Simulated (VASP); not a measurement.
# Cr (I4/mmm) in VASP: further runs

The runs below take Cr through single point, with PBE.

Everything below comes from runs of VASP 6.6.1. Logs are shortened: lines on timing, memory, paths and dates and some standing lists are left out, and cuts for length are marked.

### Step 1. The cell of the first run

The structure is tetragonal, space group I4/mmm (No. 139). The conventional cell has a = 3.019 Å, b = 3.019 Å, c = 2.745 Å, α = 90.00°, β = 90.00°, γ = 90.00°. Within 3.3 Å of Cr (site symmetry 4/mmm) lie 14 Cr at 2.54 to 3.02 Å.

### Step 2. Single point, PBE (biaxial strain in the a-b plane: +6.0 %)

Input file INCAR:

```
SYSTEM = Cr
  PREC = Accurate
  ENCUT = 520
  EDIFF = 1E-6
  ISMEAR = 0
  SIGMA = 0.1
  LREAL = .FALSE.
  LASPH = .TRUE.
  NELM = 100
  ALGO = Fast
  ISIF = 2
  LWAVE = .FALSE.
  LCHARG = .FALSE.
  GGA = PE
  NBANDS = 19
```

Input file KPOINTS:

```
regular mesh
0
G
  18 18 18
  0 0 0
```

Input file POSCAR:

```
Cr
1.0
    3.0186998173      0.0000000000      0.0000000000
    0.0000000000      3.0186998173      0.0000000000
    0.0000000000      0.0000000000      2.7453081357
Cr
2
Direct
    0.0000000000      0.0000000000      0.0000000000
    0.5000000000      0.5000000000      0.5000000000
```

Potentials or basis: VASP PAW PBE potentials, release 64 (Cr_pv).

Launch:

```bash
> cat potpaw_PBE.64/Cr_pv/POTCAR > POTCAR
> mpirun -np 1 vasp_std > vasp.out
```

OUTCAR:

```text
SYSTEM = Cr
   PREC = Accurate
   ENCUT = 520
   EDIFF = 1E-6
   ISMEAR = 0
   LREAL = .FALSE.
   LASPH = .TRUE.
   NELM = 100
   ISIF = 2
   GGA = PE

 ion  position               nearest neighbor table
   1  0.000  0.000  0.000-   2 2.54   2 2.54   2 2.54   2 2.54   2 2.54   2 2.54   2 2.54   2 2.54

   2  0.500  0.500  0.500-   1 2.54   1 2.54   1 2.54   1 2.54   1 2.54   1 2.54   1 2.54   1 2.54

  LATTYP: Found a simple tetragonal cell.
 ALAT       =     3.0186998173
 C/A-ratio  =     0.9094339623

  Lattice vectors:

 A1 = (   3.0186998173,   0.0000000000,   0.0000000000)
 A2 = (   0.0000000000,   3.0186998173,   0.0000000000)
 A3 = (   0.0000000000,   0.0000000000,   2.7453081357)

Analysis of symmetry for initial positions (statically):
=====================================================================
 Subroutine PRICEL returns following result:

  LATTYP: Found a body centered tetragonal cell.
 ALAT       =     3.0186998173
 C/A-ratio  =     0.9094339623

  Lattice vectors:

 A1 = (  -1.5093499087,  -1.5093499087,  -1.3726540678)
 A2 = (   1.5093499087,   1.5093499087,  -1.3726540679)
 A3 = (   1.5093499087,  -1.5093499087,   1.3726540678)

   2 primitive cells build up your supercell.

 Routine SETGRP: Setting up the symmetry group for a
 simple tetragonal supercell.

 Subroutine GETGRP returns: Found 16 space group operations
 (whereof 16 operations were pure point group operations)
 out of a pool of 16 trial point group operations.

The static configuration has the point symmetry D_4h.

Analysis of symmetry for dynamics (positions and initial velocities):
=====================================================================
 Subroutine PRICEL returns following result:

  LATTYP: Found a body centered tetragonal cell.
 ALAT       =     3.0186998173
 C/A-ratio  =     0.9094339623

  Lattice vectors:

 A1 = (  -1.5093499087,  -1.5093499087,  -1.3726540678)
 A2 = (   1.5093499087,   1.5093499087,  -1.3726540679)
 A3 = (   1.5093499087,  -1.5093499087,   1.3726540678)

   2 primitive cells build up your supercell.

 Routine SETGRP: Setting up the symmetry group for a
 simple tetragonal supercell.

 Subroutine GETGRP returns: Found 16 space group operations
 (whereof 16 operations were pure point group operations)
 out of a pool of 16 trial point group operations.

The dynamic configuration has the point symmetry D_4h.

[... 84 lines left out ...]
   NGX,Y,Z   is equivalent  to a cutoff of  13.22, 13.22, 12.11 a.u.
   NGXF,Y,Z  is equivalent  to a cutoff of  26.43, 26.43, 24.22 a.u.
 SYSTEM =  Cr
   PREC   = accura    normal or accurate (medium, high low for compatibility)
   ISTART =      0    job   : 0-new  1-cont  2-samecut
   ICHARG =      2    charge: 1-file 2-atom 10-const
   ISPIN  =      1    spin polarized calculation?
   LNONCOLLINEAR =      F non collinear calculations
   LSORBIT =      F    spin-orbit coupling
   LASPH  =      T    aspherical Exc in radial PAW
   ENCUT  =  520.0 eV  38.22 Ry    6.18 a.u.   5.61  5.61  5.10*2*pi/ulx,y,z
   NELM   =    100;   NELMIN=  2; NELMDL= -5     # of ELM steps
   EDIFF  = 0.1E-05   stopping-criterion for ELM
   LREAL  =      F    real-space projection
[... 7 lines left out ...]
   TEBEG  =    0.0;   TEEND  =   0.0 temperature during run
   PSTRESS=    0.0 pullay stress
   NELECT =      24.0000    total number of electrons
   NUPDOWN=      -1.0000    fix difference up-down
   EMIN   =  10.00;   EMAX   =-10.00  energy-range for DOS
   EFERMI =   0.00;   METHOD = LEGACY
   ISMEAR =     0;   SIGMA  =   0.10  broadening in eV -4-tet -1-fermi 0-gaus
   EFERMI_NEDOS =   21; number of points for ismear=-14 and -15
   IALGO  =     68    algorithm
   IMIX   =      4    mixing-type and parameters
     AMIX     =   0.40;   BMIX     =  1.00
     AMIX_MAG =   1.60;   BMIX_MAG =  1.00
  volume/ion in A,a.u.               =      12.51        84.41
  Fermi-wavevector in a.u.,A,eV,Ry     =   1.614612  3.051175 35.470020  2.606973
  Thomas-Fermi vector in A             =   2.709493
   LORBIT       =      0    0 simple, 1 ext, 2 COOP (PROOUT), +10 PAW based schemes
   GGA     = PE    functional components
   LHFCALC =     F    Hartree Fock is set to
   AEXX    =    0.0000 exact exchange contribution
   IVDW    =     0    specifies the selected vdW correction
   LEPSILON=     F    determine dielectric tensor
   LRPA    =     F    only Hartree local field effects (RPA)
 non-spin polarized calculation
 RMM-DIIS sequential band-by-band and
 Gauss-broadening in eV      SIGMA  =   0.10
  energy-cutoff  :      520.00
  volume of cell :       25.02
 maximum number of plane-waves:       696
 NGX is ok and might be reduce to    24
   NGX = 11   NGY = 11   NGZ = 11

 number of electron      23.9999980 magnetization

 Free energy of the ion-electron system (eV)
  ---------------------------------------------------
  ext. energy  EPLUGINS =         0.00000000
  ---------------------------------------------------
  free energy    TOTEN  =       -18.78413748 eV

  energy without entropy =      -18.77588775  energy(sigma->0) =      -18.78001262

 E-fermi :   9.8805     XC(G=0): -13.2149

 val. band max:        9.8801347952   @ k =   0.2778   0.0000   0.0556
 cond. band min:       9.8808703962   @ k =   0.2778   0.2222   0.0000
 fundamental gap:      0.0007356010
 Fermi energy:         9.8805153892

 k-point     1 :       0.0000    0.0000    0.0000
  band No.  band energies     occupation
      1     -33.4829      2.00000
      2     -33.4829      2.00000
      3     -33.2954      2.00000
      4     -32.9555      2.00000
      5     -32.9555      2.00000
      6     -32.8939      2.00000
[... 505 lines left out ...]
      6     -32.9958      2.00000
[... 11 lines left out ...]
     18      13.7911      0.00000
     19      16.9598      0.00000

 [... further k-points ...]

------------------------ aborting loop because EDIFF is reached ----------------------------------------

  FORCE on cell =-STRESS in cart. coord.  units (eV):
  Direction    XX          YY          ZZ          XY          YZ          ZX
  --------------------------------------------------------------------------------------
  -------------------------------------------------------------------------------------
  Total       -3.9479758     -3.9479758      0.2275996      0.0000000      0.0000000      0.0000000
  in kB     -252.8448489   -252.8448489     14.5764288      0.0000000      0.0000000      0.0000000
  external PRESSURE =    -163.7044230 kB  Pullay stress =       0.0000000 kB

 VOLUME and BASIS-vectors are now :
 -----------------------------------------------------------------------------
  energy-cutoff  :      520.00
  volume of cell :       25.02
      direct lattice vectors                 reciprocal lattice vectors
     3.018699817  0.000000000  0.000000000     0.331268447  0.000000000  0.000000000
     0.000000000  3.018699817  0.000000000     0.000000000  0.331268447  0.000000000
     0.000000000  0.000000000  2.745308136     0.000000000  0.000000000  0.364257836

 POSITION                                       TOTAL-FORCE (eV/Angst)
 -----------------------------------------------------------------------------------
      0.00000      0.00000      0.00000         0.000000     -0.000000      0.000000
      1.50935      1.50935      1.37265        -0.000000      0.000000     -0.000000
 -----------------------------------------------------------------------------------
    total drift:                                0.000000      0.000000     -0.000000

  FREE ENERGIE OF THE ION-ELECTRON SYSTEM (eV)
  ---------------------------------------------------
  free  energy   TOTEN  =       -18.7841374829 eV

  energy  without entropy=      -18.7758877523  energy(sigma->0) =      -18.78001262
```

OSZICAR:

```text
N       E                     dE             d eps       ncg     rms          rms(c)
DAV:   1     0.239795318004E+03    0.23980E+03   -0.13930E+04 20916   0.153E+03
DAV:   2    -0.140598417359E+02   -0.25386E+03   -0.24850E+03 21192   0.436E+02
DAV:   3    -0.221918621716E+02   -0.81320E+01   -0.80099E+01 22091   0.927E+01
DAV:   4    -0.223238797080E+02   -0.13202E+00   -0.13181E+00 28045   0.108E+01
DAV:   5    -0.223264560523E+02   -0.25763E-02   -0.25749E-02 23986   0.132E+00    0.169E+01
RMM:   6    -0.187794817380E+02    0.35470E+01   -0.15792E+01 21163   0.393E+01    0.311E+00
RMM:   7    -0.187942900079E+02   -0.14808E-01   -0.67603E-01 22107   0.658E+00    0.156E+00
RMM:   8    -0.187836869629E+02    0.10603E-01   -0.72845E-02 23525   0.179E+00    0.343E-01
RMM:   9    -0.187836664402E+02    0.20523E-04   -0.13982E-02 23765   0.115E+00    0.129E-01
RMM:  10    -0.187840293215E+02   -0.36288E-03   -0.39546E-03 29048   0.418E-01    0.118E-01
RMM:  11    -0.187841162703E+02   -0.86949E-04   -0.97788E-04 32919   0.200E-01    0.942E-02
RMM:  12    -0.187841294036E+02   -0.13133E-04   -0.22692E-04 30703   0.763E-02    0.259E-02
RMM:  13    -0.187841343447E+02   -0.49412E-05   -0.63298E-05 28603   0.436E-02    0.121E-02
RMM:  14    -0.187841371047E+02   -0.27599E-05   -0.26546E-05 26926   0.199E-02    0.109E-02
RMM:  15    -0.187841374829E+02   -0.37825E-06   -0.37386E-06 19173   0.875E-03
   1 F= -.18784137E+02 E0= -.18780013E+02  d E =-.824973E-02
```

Run time: 8.5 min. Hardware: 1 thread of AMD EPYC, shared host; peak memory 0.27 GiB.

Results:

* Free energy: -18.7841 eV
* Pressure: -16.4 GPa
* Band gap on the k mesh: zero (bands 12 and 13 overlap by 1.63 eV)

Levels at points of the mesh, in eV from the Fermi level:
```tsv
k point	band 9	band 10	band 11	band 12	band 13	band 14	band 15	band 16
(0.00, 0.00, 0.00)	-3.71	-1.27	-0.51	-0.51	0.58	1.36	2.15	2.15
(0.50, 0.00, 0.00)	-1.68	-1.68	-0.52	-0.52	0.08	0.08	0.76	0.76
(0.50, 0.50, 0.00)	-1.58	-1.58	0.42	0.42	0.48	0.48	1.09	1.09
(0.00, 0.00, 0.50)	-1.38	-1.38	-0.65	-0.65	-0.65	-0.65	0.45	0.45
(0.50, 0.00, 0.50)	-2.44	-2.44	0.98	0.98	1.26	1.26	1.74	1.74
(0.50, 0.50, 0.50)	-2.26	-2.26	-1.88	-1.88	1.20	1.20	1.58	1.58
```

Caveat: the cell differs from its parent crystal (biaxial strain in the a-b plane: +6.0 %); the stress differs along the axes, from -25 to 1 GPa; the run has no spin polarisation. Spin polarisation is off, so any magnetic state and its effect on volume and gap are missing.

### Step 3. Single point, PBE (biaxial strain in the a-b plane: +6.0 %, then relaxed in part)

Input file INCAR:

```
SYSTEM = Cr
PREC = Accurate
ENCUT = 520
EDIFF = 1E-6
ISMEAR = 0
SIGMA = 0.1
LREAL = .False.
LASPH = .True.
NELM = 60
ALGO = Fast
ISIF = 2
LWAVE = .False.
LCHARG = .True.
GGA = PE
LELF = .True.
LVHAR = .True.
NBANDS = 19
```

Input file KPOINTS:

```
regular mesh
0
Gamma
  18 18 18
  0 0 0
```

Changes to POSCAR since step 2:

```diff
@@ -4,3 +4,3 @@
     0.0000000000      3.0186998173      0.0000000000
-    0.0000000000      0.0000000000      2.7453081357
+    0.0000000000      0.0000000000      2.7577465663
 Cr
```

Potentials or basis: VASP PAW PBE potentials, release 64 (Cr_pv).

Launch:

```bash
> cat potpaw_PBE.64/Cr_pv/POTCAR > POTCAR
> mpirun -np 1 vasp_std > vasp.out
```

Wall time 9.1 min (1 thread of AMD EPYC, shared host); peak memory 0.28 GiB.

The run converged. Its results:

```
Free energy            : -18.7845 eV
Pressure               : -17.3 GPa
Band gap on the k mesh : zero (bands 12 and 13 overlap by 1.61 eV)
```

Stress tensor (GPa, compression positive):
```
-25.70   0.00   0.00
  0.00 -25.70   0.00
  0.00   0.00  -0.36
```

Levels at points of the mesh, in eV from the Fermi level:
```csv
k point,band 10,band 11,band 12,band 13,band 14,band 15
"(0.00, 0.00, 0.00)",-1.24,-0.52,-0.52,0.61,1.33,2.13
"(0.50, 0.00, 0.00)",-1.66,-0.51,-0.51,0.05,0.05,0.74
"(0.50, 0.50, 0.00)",-1.60,0.44,0.44,0.50,0.50,1.10
"(0.00, 0.00, 0.50)",-1.38,-0.63,-0.63,-0.63,-0.63,0.45
"(0.50, 0.00, 0.50)",-2.42,0.98,0.98,1.23,1.23,1.71
"(0.50, 0.50, 0.50)",-2.25,-1.88,-1.88,1.19,1.19,1.56
```

Caveat: the cell differs from its parent crystal (biaxial strain in the a-b plane: +6.0 %, then relaxed in part); the stress differs along the axes, from -26 to -0 GPa; the run has no spin polarisation. Spin polarisation is off, so any magnetic state and its effect on volume and gap are missing.
